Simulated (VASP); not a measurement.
# B7I (Fm-3m) in VASP: notebook, part 2 of 2

VASP 6.6.1. Earlier steps stand in the parts before.

### Step 3. Single point, PBE

This run uses another cell than the first one, of 11.82 Å³/atom.

The input, INCAR:

```
ALGO = Normal
EDIFF = 1E-6
ENCUT = 500
GGA = PE
GGA_COMPAT = False
ISIF = 2
ISMEAR = 0
LASPH = True
LCHARG = False
LREAL = False
LWAVE = False
NBANDS = 24
NELM = 120
PREC = Accurate
SIGMA = 0.1
```

The input, KPOINTS:

```
k-points
0
Gamma
  4 4 4
```

The input, POSCAR:

```
B7I
1.0
    0.0000000000      3.6158036000      3.6158036000
    3.6158036000      0.0000000000      3.6158036000
    3.6158036000      3.6158036000      0.0000000000
B I
7 1
Direct
    0.0000000000      0.0000000000      0.0000000000
    0.0000000000      0.5000000000      0.0000000000
    0.5000000000      0.0000000000      0.0000000000
    0.0000000000      0.5000000000      0.5000000000
    0.5000000000      0.0000000000      0.5000000000
    0.0000000000      0.0000000000      0.5000000000
    0.5000000000      0.5000000000      0.0000000000
    0.5000000000      0.5000000000      0.5000000000
```

Potentials or basis: VASP PAW PBE potentials, release 64 (B, I).

On the command line:

```
> cat potpaw_PBE.64/B/POTCAR potpaw_PBE.64/I/POTCAR > POTCAR
> mpirun -np 1 vasp_std > vasp.out
```

OUTCAR:

```text
EDIFF = 1E-6
   ENCUT = 500
   GGA = PE
   ISIF = 2
   ISMEAR = 0
   LASPH = True
   LREAL = False
   NELM = 120
   PREC = Accurate

 ion  position               nearest neighbor table
   1  0.000  0.000  0.000-
   2  0.000  0.500  0.000-   8 2.56   8 2.56
   3  0.500  0.000  0.000-   8 2.56   8 2.56
   4  0.000  0.500  0.500-   8 2.56   8 2.56
   5  0.500  0.000  0.500-   8 2.56   8 2.56
   6  0.000  0.000  0.500-   8 2.56   8 2.56
   7  0.500  0.500  0.000-   8 2.56   8 2.56
   8  0.500  0.500  0.500-   4 2.56   5 2.56   7 2.56   2 2.56   3 2.56   7 2.56   3 2.56   5 2.56
                             6 2.56   2 2.56   4 2.56   6 2.56

  LATTYP: Found a face centered cubic cell.
 ALAT       =     7.2316072000

  Lattice vectors:

 A1 = (   0.0000000000,   3.6158036000,   3.6158036000)
 A2 = (   3.6158036000,   0.0000000000,   3.6158036000)
 A3 = (   3.6158036000,   3.6158036000,   0.0000000000)

Analysis of symmetry for initial positions (statically):
=====================================================================
 Subroutine PRICEL returns:
 Original cell was already a primitive cell.

 Routine SETGRP: Setting up the symmetry group for a
 face centered cubic supercell.

 Subroutine GETGRP returns: Found 48 space group operations
 (whereof 48 operations were pure point group operations)
 out of a pool of 48 trial point group operations.

The static configuration has the point symmetry O_h .

Analysis of symmetry for dynamics (positions and initial velocities):
=====================================================================
 Subroutine PRICEL returns:
 Original cell was already a primitive cell.

 Routine SETGRP: Setting up the symmetry group for a
 face centered cubic supercell.
[... 120 lines left out ...]
     AMIX_MAG =   1.60;   BMIX_MAG =  1.00
  volume/ion in A,a.u.               =      11.82        79.75
  Fermi-wavevector in a.u.,A,eV,Ry     =   1.091221  2.062109 16.201315  1.190763
  Thomas-Fermi vector in A             =   2.227462
   LORBIT       =      0    0 simple, 1 ext, 2 COOP (PROOUT), +10 PAW based schemes
   GGA     = PE    functional components
   LHFCALC =     F    Hartree Fock is set to
   AEXX    =    0.0000 exact exchange contribution
   IVDW    =     0    specifies the selected vdW correction
   LEPSILON=     F    determine dielectric tensor
   LRPA    =     F    only Hartree local field effects (RPA)
 non-spin polarized calculation
 Gauss-broadening in eV      SIGMA  =   0.10
  energy-cutoff  :      500.00
  volume of cell :       94.55
 maximum number of plane-waves:      2421
 NGX is ok and might be reduce to    40

 number of electron      28.0000002 magnetization

 Free energy of the ion-electron system (eV)
  ---------------------------------------------------
  ext. energy  EPLUGINS =         0.00000000
  ---------------------------------------------------
  free energy    TOTEN  =       -26.57472525 eV

  energy without entropy =      -26.54136102  energy(sigma->0) =      -26.55804313

 E-fermi :   6.3378     XC(G=0): -10.9043

 val. band max:        6.3287143298   @ k =  -0.2500   0.5000   0.2500
 cond. band min:       6.4094369040   @ k =  -0.2500   0.2500   0.0000
 fundamental gap:      0.0807225742
 Fermi energy:         6.3377856858

 k-point     1 :       0.0000    0.0000    0.0000
  band No.  band energies     occupation
      1     -10.3217      2.00000
      2      -2.9032      2.00000
      3      -1.6105      2.00000
      4      -1.6105      2.00000
      5      -1.6105      2.00000
      6       0.7457      2.00000
[... 205 lines left out ...]
     23       9.7254      0.00000
     24       9.7254      0.00000

------------------------ aborting loop because EDIFF is reached ----------------------------------------

  FORCE on cell =-STRESS in cart. coord.  units (eV):
  Direction    XX          YY          ZZ          XY          YZ          ZX
  --------------------------------------------------------------------------------------
  -------------------------------------------------------------------------------------
  Total       -8.0806263     -8.0806263     -8.0806263      0.0000000      0.0000000      0.0000000
  in kB     -136.9339418   -136.9339418   -136.9339418      0.0000000      0.0000000      0.0000000
  external PRESSURE =    -136.9339418 kB  Pullay stress =       0.0000000 kB

 VOLUME and BASIS-vectors are now :
 -----------------------------------------------------------------------------
  energy-cutoff  :      500.00
  volume of cell :       94.55
      direct lattice vectors                 reciprocal lattice vectors
     0.000000000  3.615803600  3.615803600    -0.138281847  0.138281847  0.138281847
     3.615803600  0.000000000  3.615803600     0.138281847 -0.138281847  0.138281847
     3.615803600  3.615803600  0.000000000     0.138281847  0.138281847 -0.138281847

 POSITION                                       TOTAL-FORCE (eV/Angst)
 -----------------------------------------------------------------------------------
      0.00000      0.00000      0.00000         0.000000      0.000000     -0.000000
      1.80790      0.00000      1.80790         0.000000      0.000000      0.000000
      0.00000      1.80790      1.80790         0.000000      0.000000     -0.000000
      3.61580      1.80790      1.80790        -0.000000      0.000000     -0.000000
      1.80790      3.61580      1.80790        -0.000000     -0.000000     -0.000000
      1.80790      1.80790      0.00000        -0.000000      0.000000     -0.000000
      1.80790      1.80790      3.61580         0.000000      0.000000      0.000000
      3.61580      3.61580      3.61580        -0.000000     -0.000000     -0.000000
 -----------------------------------------------------------------------------------
    total drift:                                0.000000     -0.000000      0.000000

  FREE ENERGIE OF THE ION-ELECTRON SYSTEM (eV)
  ---------------------------------------------------
  free  energy   TOTEN  =       -26.5747252485 eV

  energy  without entropy=      -26.5413610199  energy(sigma->0) =      -26.55804313
```

OSZICAR:

```text
N       E                     dE             d eps       ncg     rms          rms(c)
DAV:   1     0.583417497133E+02    0.58342E+02   -0.11750E+04   384   0.100E+03
DAV:   2    -0.220510430223E+02   -0.80393E+02   -0.74066E+02   480   0.153E+02
DAV:   3    -0.273159204655E+02   -0.52649E+01   -0.51236E+01   536   0.333E+01
DAV:   4    -0.274075382023E+02   -0.91618E-01   -0.91450E-01   528   0.466E+00
DAV:   5    -0.274087322875E+02   -0.11941E-02   -0.11940E-02   512   0.523E-01    0.207E+01
DAV:   6    -0.265765735516E+02    0.83216E+00   -0.16810E+00   536   0.554E+00    0.127E+01
DAV:   7    -0.265891424203E+02   -0.12569E-01   -0.80514E-01   480   0.352E+00    0.968E+00
DAV:   8    -0.265872759631E+02    0.18665E-02   -0.40257E-02   448   0.966E-01    0.909E+00
DAV:   9    -0.265822665882E+02    0.50094E-02   -0.10843E-02   480   0.510E-01    0.410E+00
DAV:  10    -0.265744499470E+02    0.78166E-02   -0.17844E-02   520   0.611E-01    0.157E+00
DAV:  11    -0.265747934610E+02   -0.34351E-03   -0.46559E-03   496   0.281E-01    0.167E+00
DAV:  12    -0.265747358226E+02    0.57638E-04   -0.28978E-04   472   0.827E-02    0.660E-01
DAV:  13    -0.265747318785E+02    0.39440E-05   -0.16423E-05   520   0.220E-02    0.268E-01
DAV:  14    -0.265747268449E+02    0.50336E-05   -0.72398E-06   488   0.119E-02    0.110E-01
DAV:  15    -0.265747256297E+02    0.12152E-05   -0.23902E-06   464   0.643E-03    0.373E-02
DAV:  16    -0.265747252485E+02    0.38127E-06   -0.15132E-07   336   0.193E-03
   1 F= -.26574725E+02 E0= -.26558043E+02  d E =-.333642E-01
```

It took 38 s on 1 thread of Intel Xeon 8481C, shared host; peak memory 0.24 GiB.

Results:

```yaml
Free_energy: -26.5747 eV
Pressure: -13.7 GPa
Band_gap_on_the_k_mesh: zero (bands 14 and 15 overlap by 2.72 eV)
```

Levels at points of the mesh, in eV from the Fermi level:
```tsv
k point	band 11	band 12	band 13	band 14	band 15	band 16	band 17	band 18
(0.00, 0.00, 0.00)	-4.09	-4.09	-2.72	-2.65	-2.65	2.76	2.76	2.76
(0.50, 0.00, 0.00)	-2.25	-2.25	-1.91	-1.91	1.49	1.79	2.19	2.19
(0.50, 0.50, 0.00)	-1.82	-1.79	-1.32	-0.11	0.57	0.62	0.62	1.09
```

Caveat: the k points lie up to 0.38 Å⁻¹ apart, too coarse for converged energies and pressures of a metal; spin-orbit coupling is left out, which moves the levels of the heavy elements.

### Step 4. Single point, PBE

This run uses another cell than the first one, of 9.80 Å³/atom.

The input, INCAR:

```
SYSTEM = B7I
  PREC = Accurate
  ENCUT = 500
  EDIFF = 1E-6
  ISMEAR = 0
  SIGMA = 0.1
  LREAL = .False.
  LASPH = .True.
  NELM = 120
  ALGO = Normal
  ISIF = 2
  LWAVE = .False.
  LCHARG = .True.
  GGA = PE
  LELF = .True.
  LVHAR = .True.
  NBANDS = 24
  GGA_COMPAT = .False.
```

The input, KPOINTS:

```
regular mesh
0
Gamma
  4 4 4
  0 0 0
```

POSCAR: that of step 3 with these lines changed.

```diff
@@ -2,5 +2,5 @@
 1.0
-    0.0000000000      3.6158036000      3.6158036000
-    3.6158036000      0.0000000000      3.6158036000
-    3.6158036000      3.6158036000      0.0000000000
+    0.0000000000      3.3970963912      3.3970963912
+    3.3970963912      0.0000000000      3.3970963912
+    3.3970963912      3.3970963912      0.0000000000
 B I
```

On the command line:

```
> cat potpaw_PBE.64/B/POTCAR potpaw_PBE.64/I/POTCAR > POTCAR
> mpirun -np 1 vasp_std > vasp.out
```

It used 26 s of CPU time on 1 thread of Intel Xeon 8481C, on a shared host.

Results (log left out):

```yaml
Free_energy: -27.4135 eV
Pressure: -0.2 GPa
Band_gap_on_the_k_mesh: zero (bands 14 and 15 overlap by 2.70 eV)
```

Levels at points of the mesh, in eV from the Fermi level:
```csv
k point,band 10,band 11,band 12,band 13,band 14,band 15,band 16,band 17,band 18,band 19
"(0.00, 0.00, 0.00)",-5.37,-5.37,-5.37,-2.82,-2.82,-2.67,2.63,2.63,2.63,3.45
"(0.50, 0.00, 0.00)",-2.85,-2.64,-2.64,-2.52,-2.52,1.78,2.23,2.39,2.39,2.82
"(0.50, 0.50, 0.00)",-2.73,-2.00,-1.83,-0.88,-0.86,0.12,0.12,0.62,0.64,0.82
```

Caveat: the k points lie up to 0.40 Å⁻¹ apart, too coarse for converged energies and pressures of a metal; spin-orbit coupling is left out, which moves the levels of the heavy elements.

### Step 5. Summary

```csv
cell,k mesh,gap on the mesh (eV),pressure (GPa)
"a = 4.773 Å, angles 60.0°, 8 atoms",10 × 10 × 10,none,-0.1
"a = 5.114 Å, angles 60.0°, 8 atoms",4 × 4 × 4,none,-13.7
"a = 4.804 Å, angles 60.0°, 8 atoms",4 × 4 × 4,none,-0.2
```

Alike in all rows: task single point; level PBE; potentials or basis VASP PAW PBE potentials, release 64 (B, I); no spin polarisation; cutoff (eV) 500; smearing gaussian 0.1 eV.

Caveats: some runs use coarse meshes; spin-orbit coupling is left out, which moves the levels of the heavy elements.

Absolute energies hang on the potentials; compare differences alone.

The gap in the log of VASP goes by the Fermi energy; the results here count the filled bands.